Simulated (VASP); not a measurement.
# TiCl2 in VASP: a series of runs, part 2 of 2

VASP 6.6.1. The steps go on from the part before.

### 3 Single point, PBE

INCAR reads:

```
PREC     = Accurate       # precision mode
ENCUT    = 520            # plane-wave cutoff, eV
EDIFF    = 1E-7           # SCF threshold, eV
ISMEAR   = 0              # smearing method
SIGMA    = 0.1            # smearing width, eV
LREAL    = F              # projectors in reciprocal space
LASPH    = T              # aspherical terms in the spheres
NELM     = 60             # most SCF steps
ALGO     = Normal         # electronic algorithm
ISIF     = 2              # what is computed and relaxed
LWAVE    = F              # write WAVECAR
LCHARG   = T              # write CHGCAR
LDIPOL   = T            
IDIPOL   = 3            
DIPOL    = 0.5 0.5 0.286
GGA      = PE             # functional
LELF     = T              # ELF
LVHAR    = T            
LVACPOTAV= T            
NBANDS   = 35             # bands
```

KPOINTS reads:

```
regular mesh
0
Gamma
  6 6 1
```

POSCAR reads:

```
TiCl2
1.0
    6.5549711498     -0.0000005693      0.0000000000
   -1.6387425409      2.8383859107      0.0000000000
    0.0000000000      0.0000000000     29.7377532000
Ti Cl
2 4
Direct
    0.5000000000      0.0000000000      0.2858319505
    0.0000000000      0.0000000000      0.2858319505
    0.3333333333      0.3333333333      0.2326158869
    0.8333333333      0.3333333333      0.2326158869
    0.3333333333      0.3333333333      0.3390480141
    0.8333333333      0.3333333333      0.3390480141
```

Potentials or basis: VASP PAW PBE potentials, release 64 (Ti_sv, Cl).

The run is started by

```console
$ cat potpaw_PBE.64/Ti_sv/POTCAR potpaw_PBE.64/Cl/POTCAR > POTCAR
$ mpirun -np 1 vasp_std > vasp.out
```

OUTCAR:

```text
PREC = Accurate
   ENCUT = 520
   EDIFF = 1E-7
   ISMEAR = 0
   LREAL = F
   LASPH = T
   NELM = 60
   ISIF = 2
   GGA = PE

 ion  position               nearest neighbor table
   1  0.500  0.000  0.286-   4 2.47   6 2.47   3 2.47   5 2.47   3 2.47   5 2.47
   2  0.000  0.000  0.286-   3 2.47   5 2.47   4 2.47   6 2.47   4 2.47   6 2.47
   3  0.333  0.333  0.233-   2 2.47   1 2.47   1 2.47
   4  0.833  0.333  0.233-   1 2.47   2 2.47   2 2.47
   5  0.333  0.333  0.339-   2 2.47   1 2.47   1 2.47
   6  0.833  0.333  0.339-   1 2.47   2 2.47   2 2.47

  Warning from LATTYP: Monoclinic adjustment (A1->A3, A2->A1, A3->A2)!
  LATTYP: Found a simple orthorhombic cell.
 ALAT       =     3.2774855749
 B/A-ratio  =     1.7320508076
 C/A-ratio  =     9.0733437328

  Lattice vectors:

 A1 = (   1.6387425409,  -2.8383859107,   0.0000000000)
 A2 = (   4.9162286089,   2.8383853414,   0.0000000000)
 A3 = (   0.0000000000,   0.0000000000,  29.7377532000)

Analysis of symmetry for initial positions (statically):
=====================================================================
 Subroutine PRICEL returns following result:

  LATTYP: Found a hexagonal cell.
 ALAT       =     3.2774855749
 C/A-ratio  =     9.0733437327

  Lattice vectors:

 A1 = (   3.2774855749,  -0.0000002846,   0.0000000000)
 A2 = (  -1.6387425409,   2.8383859107,   0.0000000000)
 A3 = (   0.0000000000,   0.0000000000,  29.7377532000)

   2 primitive cells build up your supercell.

 Routine SETGRP: Setting up the symmetry group for a
 simple orthorhombic supercell.

 Subroutine GETGRP returns: Found  4 space group operations
 (whereof  2 operations were pure point group operations)
 out of a pool of  8 trial point group operations.

The static configuration has the point symmetry C_1h.
 The point group associated with its full space group is C_2v.

[... 142 lines left out ...]
   GGA     = PE    functional components
   LHFCALC =     F    Hartree Fock is set to
   AEXX    =    0.0000 exact exchange contribution
   IVDW    =     0    specifies the selected vdW correction
   LEPSILON=     F    determine dielectric tensor
   LRPA    =     F    only Hartree local field effects (RPA)
 non-spin polarized calculation
 Gauss-broadening in eV      SIGMA  =   0.10
  energy-cutoff  :      520.00
  volume of cell :      553.29
 maximum number of plane-waves:     14992
 NGX is ok and might be reduce to    50
   NGX = 25   NGY = 13   NGZ =111

 dipolmoment           0.000000      0.000000      0.000000 electrons x Angstroem

 number of electron      51.9999992 magnetization

 dipolmoment           0.000000      0.000000     -0.000000 electrons x Angstroem

 Free energy of the ion-electron system (eV)
  ---------------------------------------------------
  ext. energy  EPLUGINS =         0.00000000
  ---------------------------------------------------
  free energy    TOTEN  =       -32.13239329 eV

  energy without entropy =      -32.13239329  energy(sigma->0) =      -32.13239329

 E-fermi :  -1.5746     XC(G=0):  -2.3890

 val. band max:       -2.0427024936   @ k =  -0.3333   0.3333   0.0000
 cond. band min:      -1.1064368454   @ k =  -0.1667   0.1667   0.0000
 fundamental gap:      0.9362656482
 Fermi energy:        -1.5745898969

 k-point     1 :       0.0000    0.0000    0.0000
  band No.  band energies     occupation
      1     -59.5819      2.00000
      2     -59.5616      2.00000
      3     -35.9568      2.00000
      4     -35.9364      2.00000
      5     -35.9130      2.00000
      6     -35.7882      2.00000
[... 597 lines left out ...]
     34       0.2572      0.00000
     35       3.5163      0.00000

------------------------ aborting loop because EDIFF is reached ----------------------------------------

 vacuum level on the upper side and lower side of the slab       (xc-potential included)        -0.080        -0.079

  FORCE on cell =-STRESS in cart. coord.  units (eV):
  Direction    XX          YY          ZZ          XY          YZ          ZX
  --------------------------------------------------------------------------------------
  -------------------------------------------------------------------------------------
  Total       -0.0227844     -0.0160941      0.0428142     -0.0057939      0.0000000      0.0000000
  in kB       -0.0659777     -0.0466044      0.1239790     -0.0167777      0.0000000      0.0000000
  external PRESSURE =       0.0037990 kB  Pullay stress =       0.0000000 kB

 VOLUME and BASIS-vectors are now :
 -----------------------------------------------------------------------------
  energy-cutoff  :      520.00
  volume of cell :      553.29
      direct lattice vectors                 reciprocal lattice vectors
     6.554971150 -0.000000569  0.000000000     0.152555980  0.088078219  0.000000000
    -1.638742541  2.838385911  0.000000000     0.000000031  0.352312928  0.000000000
     0.000000000  0.000000000 29.737753200     0.000000000  0.000000000  0.033627288

 POSITION                                       TOTAL-FORCE (eV/Angst)
 -----------------------------------------------------------------------------------
      3.27749     -0.00000      8.50000        -0.000784     -0.000452      0.000000
      0.00000      0.00000      8.50000        -0.000784     -0.000452      0.000000
      1.63874      0.94613      6.91747         0.000392      0.000226     -0.016670
      4.91623      0.94613      6.91747         0.000392      0.000226     -0.016670
      1.63874      0.94613     10.08253         0.000392      0.000226      0.016670
      4.91623      0.94613     10.08253         0.000392      0.000226      0.016670
 -----------------------------------------------------------------------------------
    total drift:                               -0.000012     -0.000004     -0.000098

  FREE ENERGIE OF THE ION-ELECTRON SYSTEM (eV)
  ---------------------------------------------------
  free  energy   TOTEN  =       -32.1323932908 eV

  energy  without entropy=      -32.1323932908  energy(sigma->0) =      -32.13239329

 vacuum level on the upper side and lower side of the slab         2.199         2.199
```

stdout:

```text
POSCAR found type information on POSCAR TiCl
 POSCAR found :  2 types and       6 ions
 scaLAPACK will be used
 LDA part: xc-table for (Slater+PW92), standard interpolation
 POSCAR, INCAR and KPOINTS ok, starting setup
 FFT: planning ... GRIDC
 FFT: planning ... GRID_SOFT
 FFT: planning ... GRID
 WAVECAR not read
 entering main loop
```

It took 7.9 min on 1 thread of Intel Xeon 6975P-C (Granite Rapids), shared host; peak memory 0.68 GiB.

Results:

* Free energy: -32.1324 eV
* Largest force: 0.017 eV/Å
* Band gap on the k mesh: 0.94 eV
* Ionisation potential of the upper face: 4.24 eV

Forces in eV/Å, atoms in the order of the input:
```
Ti  -0.001  0.000  0.000
Ti  -0.001  0.000  0.000
Cl   0.000  0.000 -0.017
Cl   0.000  0.000 -0.017
Cl   0.000  0.000  0.017
Cl   0.000  0.000  0.017
```

Levels at points of the mesh, in eV from the valence-band top:
| k point | band 23 | band 24 | band 25 | band 26 | band 27 | band 28 | band 29 | band 30 |
| --- | --- | --- | --- | --- | --- | --- | --- | --- |
| (0.00, 0.00, 0.00) | -3.72 | -3.72 | -0.87 | -0.19 | 1.01 | 1.01 | 1.28 | 1.28 |
| (0.50, 0.00, 0.00) | -4.18 | -4.18 | -0.57 | -0.57 | 1.14 | 1.14 | 1.28 | 1.28 |
| (0.00, 0.50, 0.00) | -4.30 | -4.30 | -0.87 | -0.87 | 1.79 | 1.79 | 1.80 | 1.80 |
| (0.50, 0.50, 0.00) | -4.51 | -4.51 | -0.36 | -0.36 | 1.27 | 1.27 | 1.81 | 1.81 |

### 4 Single point, PBE

INCAR reads:

```
PREC = Accurate
ENCUT = 520
EDIFF = 1E-6
ISMEAR = 0
SIGMA = 0.1
LREAL = False
LASPH = True
NELM = 60
ALGO = Normal
ISIF = 2
LWAVE = False
LCHARG = False
LDIPOL = True
IDIPOL = 3
DIPOL = 0.5 0.5 0.286
GGA = PE
NBANDS = 35
```

KPOINTS reads:

```
Automatic mesh
0
Gamma
  6 6 1
```

POSCAR reads:

```
TiCl2
1.0
    6.5533302317     -0.0003256133      0.0000000000
   -1.6384763921      2.8379549625      0.0000000000
    0.0000000000      0.0000000000     29.7377532000
Ti Cl
2 4
Direct
    0.4999949053     -0.0000211249      0.2858325364
   -0.0000031167     -0.0000011294      0.2858317941
    0.3333298324      0.3333300807      0.2326248120
    0.8333308096      0.3333532568      0.2326237415
    0.3333419216      0.3333254050      0.3390404790
    0.8333389812      0.3333468448      0.3390383400
```

The run is started by

```console
$ cat potpaw_PBE.64/Ti_sv/POTCAR potpaw_PBE.64/Cl/POTCAR > POTCAR
$ mpirun -np 1 vasp_std > vasp.out
```

It took 9.4 min on 1 thread of Intel Xeon 6975P-C (Granite Rapids), shared host; peak memory 0.72 GiB.

The run converged. Its results:

```yaml
Free_energy: -32.1324 eV
Largest_force: 0.021 eV/Å
Band_gap_on_the_k_mesh: 0.94 eV
```

Forces on the atoms (eV/Å):
```
Ti  -0.001  0.000  0.000
Ti  -0.001  0.000  0.000
Cl   0.001  0.000 -0.021
Cl   0.001  0.000 -0.021
Cl   0.000  0.000  0.021
Cl   0.000  0.000  0.021
```

Levels at points of the mesh, in eV from the valence-band top:
| k point | band 22 | band 23 | band 24 | band 25 | band 26 | band 27 | band 28 | band 29 | band 30 | band 31 |
| --- | --- | --- | --- | --- | --- | --- | --- | --- | --- | --- |
| (0.00, 0.00, 0.00) | -4.11 | -3.72 | -3.72 | -0.87 | -0.19 | 1.01 | 1.01 | 1.28 | 1.28 | 1.79 |
| (0.50, 0.00, 0.00) | -4.33 | -4.19 | -4.19 | -0.57 | -0.57 | 1.14 | 1.14 | 1.28 | 1.28 | 1.50 |
| (0.00, 0.50, 0.00) | -4.54 | -4.30 | -4.30 | -0.87 | -0.87 | 1.79 | 1.79 | 1.80 | 1.80 | 2.01 |
| (0.50, 0.50, 0.00) | -5.31 | -4.51 | -4.51 | -0.36 | -0.36 | 1.27 | 1.27 | 1.81 | 1.81 | 1.94 |

### 5 The runs side by side

```tsv
level	cell	k mesh	smearing	gap on the mesh (eV)	largest force (eV/Å)
r2SCAN	a = 3.277, b = 3.277, c = 29.738 Å, angles 90.0, 90.0, 120.0°, 3 atoms, atomic positions A	9 × 9 × 1	gaussian 0.02 eV	1.05	0.02
PBE	a = 6.555, b = 3.277, c = 29.738 Å, angles 90.0, 90.0, 120.0°, 6 atoms, atomic positions B	6 × 6 × 1	gaussian 0.1 eV	0.94	0.02
PBE	a = 6.553, b = 3.277, c = 29.738 Å, angles 90.0, 90.0, 120.0°, 6 atoms, atomic positions B	6 × 6 × 1	gaussian 0.1 eV	0.94	0.02
```

Alike in all rows: task single point; potentials or basis VASP PAW PBE potentials, release 64 (Ti_sv, Cl); no spin polarisation; cutoff (eV) 520.

Caveats: the PAW data sets were made with another functional, which shifts forces and pressure a little (at least some runs).

Absolute energies hang on the potentials; compare differences alone.
